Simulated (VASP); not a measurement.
# KNaRhF6 (a cell with a defect) in VASP: single point with PBEsol

Aim: the single point of KNaRhF6 (a cell with a defect) with PBEsol.

Program: VASP 6.6.1. These are calculated values, not measurements. Logs are shortened: lines on timing, memory, paths and dates and some standing lists are left out, and cuts for length are marked.

### Step 1. The cell of the first run

The cell holds a defect, 9 atoms: a = 5.956 Å, b = 5.956 Å, c = 5.956 Å, α = 60.00°, β = 60.00°, γ = 60.00°.

### Step 2. Single point, PBEsol

The input, INCAR:

```
SYSTEM = KNaRhF6
PREC     = Accurate       ! precision mode
ENCUT    = 840            ! plane-wave cutoff, eV
EDIFF    = 1E-6           ! SCF threshold, eV
ISMEAR   = -1             ! smearing method
SIGMA    = 0.05           ! smearing width, eV
LREAL    = .FALSE.        ! projectors in reciprocal space
LASPH    = .TRUE.         ! aspherical terms in the spheres
NELM     = 120            ! most SCF steps
ALGO     = Normal         ! electronic algorithm
ISIF     = 2              ! what is computed and relaxed
LWAVE    = .FALSE.        ! write WAVECAR
LCHARG   = .FALSE.        ! write CHGCAR
GGA      = PS             ! functional
NBANDS   = 48             ! bands
GGA_COMPAT= .FALSE.
```

The input, KPOINTS:

```
Automatic mesh
0
G
  3 3 3
  0 0 0
```

The input, POSCAR:

```
KNaRhF6
1.0
    0.0000000000      4.2112070000      4.2112070000
    4.2112070000      0.0000000000      4.2112070000
    4.2112070000      4.2112070000      0.0000000000
K F Rh Na
1 6 1 1
Direct
    0.9995048925      0.9991418137      0.5005833244
    0.7454491076      0.2520606325      0.2031829592
    0.2517672487      0.7450521905      0.2037603471
    0.2533203663      0.7462636009      0.7981178555
    0.7469922519      0.2532748924      0.7974965372
    0.2248577427      0.2240579720      0.7767821672
    0.7738609145      0.7742892952      0.2245041623
   -0.0006239304     -0.0008281474      0.0006327165
    0.4996127001      0.4992159018      0.5004537891
```

Potentials or basis: VASP PAW PBE potentials, release 64 (K_sv, F, Rh_sv_GW, Na_sv).

Launch:

```sh
$ cat potpaw_PBE.64/K_sv/POTCAR potpaw_PBE.64/F/POTCAR potpaw_PBE.64/Rh_sv_GW/POTCAR potpaw_PBE.64/Na_sv/POTCAR > POTCAR
$ mpirun -np 1 vasp_std > vasp.out
```

OUTCAR:

```text
SYSTEM = KNaRhF6
   PREC = Accurate
   ENCUT = 840
   EDIFF = 1E-6
   ISMEAR = -1
   LREAL = .FALSE.
   LASPH = .TRUE.
   NELM = 120
   ISIF = 2
   GGA = PS

 ion  position               nearest neighbor table
   1  1.000  0.999  0.501-   3 2.33   5 2.33   4 2.33   2 2.33   8 2.98   8 2.98
   2  0.745  0.252  0.203-   8 1.93   1 2.33
   3  0.252  0.745  0.204-   8 1.93   1 2.33
   4  0.253  0.746  0.798-   8 1.93   1 2.33
   5  0.747  0.253  0.797-   8 1.93   1 2.33
   6  0.225  0.224  0.777-   8 1.90
   7  0.774  0.774  0.225-   8 1.90
   8  0.999  0.999  0.001-   6 1.90   7 1.90   4 1.93   2 1.93   5 1.93   3 1.93   1 2.98   1 2.98

   9  0.500  0.499  0.500-

  LATTYP: Found a face centered cubic cell.
 ALAT       =     8.4224140000

  Lattice vectors:

 A1 = (   0.0000000000,   4.2112070000,   4.2112070000)
 A2 = (   4.2112070000,   0.0000000000,   4.2112070000)
 A3 = (   4.2112070000,   4.2112070000,   0.0000000000)

Analysis of symmetry for initial positions (statically):
=====================================================================
 Subroutine PRICEL returns:
 Original cell was already a primitive cell.

 Routine SETGRP: Setting up the symmetry group for a
 face centered cubic supercell.

 Subroutine GETGRP returns: Found  1 space group operations
 (whereof  1 operations were pure point group operations)
 out of a pool of 48 trial point group operations.

The static configuration has the point symmetry C_1 .

Analysis of symmetry for dynamics (positions and initial velocities):
=====================================================================
 Subroutine PRICEL returns:
 Original cell was already a primitive cell.

 Routine SETGRP: Setting up the symmetry group for a
 face centered cubic supercell.

 Subroutine GETGRP returns: Found  1 space group operations
 (whereof  1 operations were pure point group operations)
 out of a pool of 48 trial point group operations.

The dynamic configuration has the point symmetry C_1 .

 Subroutine INISYM returns: Found  1 space group operations
 (whereof  1 operations are pure point group operations),
 and found     1 'primitive' translations

----------------------------------------------------------------------------------------

                                     Primitive cell

  volume of cell :     149.3653

  direct lattice vectors                    reciprocal lattice vectors
     0.000000000  4.211207000  4.211207000    -0.118730806  0.118730806  0.118730806
     4.211207000  0.000000000  4.211207000     0.118730806 -0.118730806  0.118730806
     4.211207000  4.211207000  0.000000000     0.118730806  0.118730806 -0.118730806

  length of vectors
     5.955546053  5.955546053  5.955546053     0.205647788  0.205647788  0.205647788

  position of ions in fractional coordinates (direct lattice)
     0.999504892  0.999141814  0.500583324
     0.745449108  0.252060632  0.203182959
     0.251767249  0.745052190  0.203760347
     0.253320366  0.746263601  0.798117856
     0.746992252  0.253274892  0.797496537
     0.224857743  0.224057972  0.776782167
     0.773860914  0.774289295  0.224504162
     0.999376070  0.999171853  0.000632717
     0.499612700  0.499215902  0.500453789

  ion indices of the primitive-cell ions
   primitive index   ion index
                 1           1
                 2           2
                 3           3
                 4           4
                 5           5
                 6           6
                 7           7
                 8           8
                 9           9

----------------------------------------------------------------------------------------

 KPOINTS: Automatic mesh

Automatic generation of k-mesh.
 Grid dimensions read from file:
 generate k-points for:    3    3    3

 Generating k-lattice:

  Cartesian coordinates                     Fractional coordinates (reciprocal lattice)
    -0.039576935  0.039576935  0.039576935     0.333333333  0.000000000  0.000000000
     0.039576935 -0.039576935  0.039576935     0.000000000  0.333333333  0.000000000
     0.039576935  0.039576935 -0.039576935     0.000000000  0.000000000  0.333333333

  Length of vectors
     0.068549263  0.068549263  0.068549263

  Shift w.r.t. Gamma in fractional coordinates (k-lattice)
     0.000000000  0.000000000  0.000000000

 Subroutine IBZKPT returns following result:
 ===========================================

 Found     14 irreducible k-points:

 Following reciprocal coordinates:
            Coordinates               Weight
  0.000000  0.000000  0.000000      1.000000
  0.333333  0.000000  0.000000      2.000000
  0.000000  0.333333  0.000000      2.000000
  0.000000  0.000000  0.333333      2.000000
  0.333333  0.333333  0.333333      2.000000
  0.333333  0.333333  0.000000      2.000000
  0.000000  0.333333  0.333333      2.000000
  0.333333  0.000000  0.333333      2.000000
 -0.333333  0.333333  0.000000      2.000000
  0.000000 -0.333333  0.333333      2.000000
  0.333333  0.000000 -0.333333      2.000000
  0.333333  0.333333 -0.333333      2.000000
 -0.333333  0.333333 -0.333333      2.000000
  0.333333 -0.333333 -0.333333      2.000000
   k-points           NKPTS =     14   k-points in BZ     NKDIM =     14   number of bands    NBANDS=     48
   number of dos      NEDOS =    301   number of ions     NIONS =      9
   total plane-waves  NPLWV = 175616
   dimension x,y,z NGX =    56 NGY =   56 NGZ =   56
   dimension x,y,z NGXF=   112 NGYF=  112 NGZF=  112
   ions per type =               1   6   1   1
   NGX,Y,Z   is equivalent  to a cutoff of  15.63, 15.63, 15.63 a.u.
   NGXF,Y,Z  is equivalent  to a cutoff of  31.26, 31.26, 31.26 a.u.
 SYSTEM =  KNaRhF6
   PREC   = accura    normal or accurate (medium, high low for compatibility)
   ISTART =      0    job   : 0-new  1-cont  2-samecut
   ICHARG =      2    charge: 1-file 2-atom 10-const
   ISPIN  =      1    spin polarized calculation?
   LNONCOLLINEAR =      F non collinear calculations
   LSORBIT =      F    spin-orbit coupling
   LASPH  =      T    aspherical Exc in radial PAW
   ENCUT  =  840.0 eV  61.74 Ry    7.86 a.u.  14.07 14.07 14.07*2*pi/ulx,y,z
   NELM   =    120;   NELMIN=  2; NELMDL= -5     # of ELM steps
   EDIFF  = 0.1E-05   stopping-criterion for ELM
   LREAL  =      F    real-space projection
[... 7 lines left out ...]
   TEBEG  =    0.0;   TEEND  =   0.0 temperature during run
   PSTRESS=    0.0 pullay stress
   NELECT =      77.0000    total number of electrons
   NUPDOWN=      -1.0000    fix difference up-down
   EMIN   =  10.00;   EMAX   =-10.00  energy-range for DOS
   EFERMI =   0.00;   METHOD = LEGACY
   ISMEAR =    -1;   SIGMA  =   0.05  broadening in eV -4-tet -1-fermi 0-gaus
   EFERMI_NEDOS =   21; number of points for ismear=-14 and -15
   IALGO  =     38    algorithm
   IMIX   =      4    mixing-type and parameters
     AMIX     =   0.40;   BMIX     =  1.00
     AMIX_MAG =   1.60;   BMIX_MAG =  1.00
  volume/ion in A,a.u.               =      16.60       112.00
  Fermi-wavevector in a.u.,A,eV,Ry     =   1.312669  2.480584 23.444189  1.723099
  Thomas-Fermi vector in A             =   2.443045
   LORBIT       =      0    0 simple, 1 ext, 2 COOP (PROOUT), +10 PAW based schemes
   GGA     = PS    functional components
   LHFCALC =     F    Hartree Fock is set to
   AEXX    =    0.0000 exact exchange contribution
   IVDW    =     0    specifies the selected vdW correction
   LEPSILON=     F    determine dielectric tensor
   LRPA    =     F    only Hartree local field effects (RPA)
 non-spin polarized calculation
  energy-cutoff  :      840.00
  volume of cell :      149.37
 maximum number of plane-waves:      8363
   NGX = 29   NGY = 29   NGZ = 29

 number of electron      77.0000003 magnetization

 Free energy of the ion-electron system (eV)
  ---------------------------------------------------
  ext. energy  EPLUGINS =         0.00000000
  ---------------------------------------------------
  free energy    TOTEN  =       -39.28758518 eV

  energy without entropy =      -39.18839777  energy(sigma->0) =      -39.23799147

 E-fermi :  -1.2953     XC(G=0):  -8.2615

 val. band max:       -1.3090201390   @ k =   0.3333  -0.3333  -0.3333
 cond. band min:      -1.2850348429   @ k =   0.3333   0.3333   0.0000
 fundamental gap:      0.0239852960
 Fermi energy:        -1.2953101513

 k-point     1 :       0.0000    0.0000    0.0000
  band No.  band energies     occupation
      1     -80.6642      2.00000
      2     -50.4112      2.00000
      3     -48.6843      2.00000
      4     -48.6497      2.00000
      5     -48.3001      2.00000
      6     -28.6758      2.00000
[... 40 lines left out ...]
     47       8.9912      0.00000
     48      10.2365      0.00000

 k-point     2 :       0.3333    0.0000    0.0000
  band No.  band energies     occupation
      1     -80.6642      2.00000
      2     -50.4112      2.00000
      3     -48.6843      2.00000
      4     -48.6497      2.00000
      5     -48.3001      2.00000
      6     -28.6768      2.00000
[... 40 lines left out ...]
     47       9.1246      0.00000
     48       9.3718      0.00000

 k-point     3 :       0.0000    0.3333    0.0000
  band No.  band energies     occupation
      1     -80.6642      2.00000
      2     -50.4112      2.00000
      3     -48.6843      2.00000
      4     -48.6497      2.00000
      5     -48.3001      2.00000
      6     -28.6768      2.00000
[... 40 lines left out ...]
     47       9.1254      0.00000
     48       9.3729      0.00000

 k-point     4 :       0.0000    0.0000    0.3333
  band No.  band energies     occupation
      1     -80.6642      2.00000
      2     -50.4112      2.00000
      3     -48.6843      2.00000
      4     -48.6497      2.00000
      5     -48.3001      2.00000
      6     -28.6701      2.00000
[... 448 lines left out ...]
     47       8.3926      0.00000
     48       8.7350      0.00000

 k-point    13 :      -0.3333    0.3333   -0.3333
  band No.  band energies     occupation
      1     -80.6642      2.00000
      2     -50.4112      2.00000
      3     -48.6843      2.00000
      4     -48.6497      2.00000
      5     -48.3001      2.00000
      6     -28.6712      2.00000
[... 40 lines left out ...]
     47       8.6659      0.00000
     48       9.1149      0.00000

 k-point    14 :       0.3333   -0.3333   -0.3333
  band No.  band energies     occupation
      1     -80.6642      2.00000
      2     -50.4112      2.00000
      3     -48.6843      2.00000
      4     -48.6497      2.00000
      5     -48.3001      2.00000
      6     -28.6712      2.00000
[... 40 lines left out ...]
     47       8.6679      0.00000
     48       9.1132      0.00000

------------------------ aborting loop because EDIFF is reached ----------------------------------------

  FORCE on cell =-STRESS in cart. coord.  units (eV):
  Direction    XX          YY          ZZ          XY          YZ          ZX
  --------------------------------------------------------------------------------------
  -------------------------------------------------------------------------------------
  Total        6.1580262      6.1118670     -1.5321590      2.7210381      0.0075418      0.0102458
  in kB       66.0544907     65.5593609    -16.4348087     29.1874022      0.0808978      0.1099022
  external PRESSURE =      38.3930143 kB  Pullay stress =       0.0000000 kB

 VOLUME and BASIS-vectors are now :
 -----------------------------------------------------------------------------
  energy-cutoff  :      840.00
  volume of cell :      149.37
      direct lattice vectors                 reciprocal lattice vectors
     0.000000000  4.211207000  4.211207000    -0.118730806  0.118730806  0.118730806
     4.211207000  0.000000000  4.211207000     0.118730806 -0.118730806  0.118730806
     4.211207000  4.211207000  0.000000000     0.118730806  0.118730806 -0.118730806

 POSITION                                       TOTAL-FORCE (eV/Angst)
 -----------------------------------------------------------------------------------
      6.31565      6.31718      8.41671         0.001723     -0.001011      0.000796
      1.91713      3.99489      4.20072         0.045113     -0.044331     -0.003025
      3.99565      1.91832      4.19781        -0.054778      0.041825     -0.003405
      6.50371      4.42782      4.20945        -0.046320      0.045077      0.002704
      4.42502      6.50416      4.21233         0.053142     -0.041612      0.003095
      4.21475      4.21811      1.89048         0.001699      0.002116      0.060546
      4.20613      4.20432      6.51958        -0.001888     -0.001994     -0.057959
      4.21038      4.21124      8.41630         0.000125      0.000462     -0.000181
      4.20982      4.21149      4.20627         0.001184     -0.000531     -0.002572
 -----------------------------------------------------------------------------------
    total drift:                               -0.000041     -0.000104     -0.000136

  FREE ENERGIE OF THE ION-ELECTRON SYSTEM (eV)
  ---------------------------------------------------
  free  energy   TOTEN  =       -39.2875851825 eV

  energy  without entropy=      -39.1883977673  energy(sigma->0) =      -39.23799147
```

It took 3.1 min on 1 thread of Intel Xeon 6975P-C (Granite Rapids), shared host; peak memory 0.58 GiB.

What came out:

| Item | Value |
| --- | --- |
| Free energy | -39.2876 eV |
| Pressure | 3.8 GPa |
| Largest force | 0.069 eV/Å |
| Band gap on the k mesh | zero (an odd number of electrons rules out a gap without spin polarisation) |

Forces in eV/Å, atoms in the order of the input:
```
K    0.002 -0.001  0.001
F    0.045 -0.044 -0.003
F   -0.055  0.042 -0.003
F   -0.046  0.045  0.003
F    0.053 -0.042  0.003
F    0.002  0.002  0.061
F   -0.002 -0.002 -0.058
Rh   0.000  0.000  0.000
Na   0.001 -0.001 -0.003
```

Caveat: the k points lie up to 0.43 Å⁻¹ apart, too coarse for converged energies and pressures of a metal; the PAW data sets were made with another functional, which shifts forces and pressure a little; an odd number of electrons without spin polarisation forces a metal; a magnetic or distorted state may lie lower.

The gap in the log of VASP goes by the Fermi energy; the results here count the filled bands.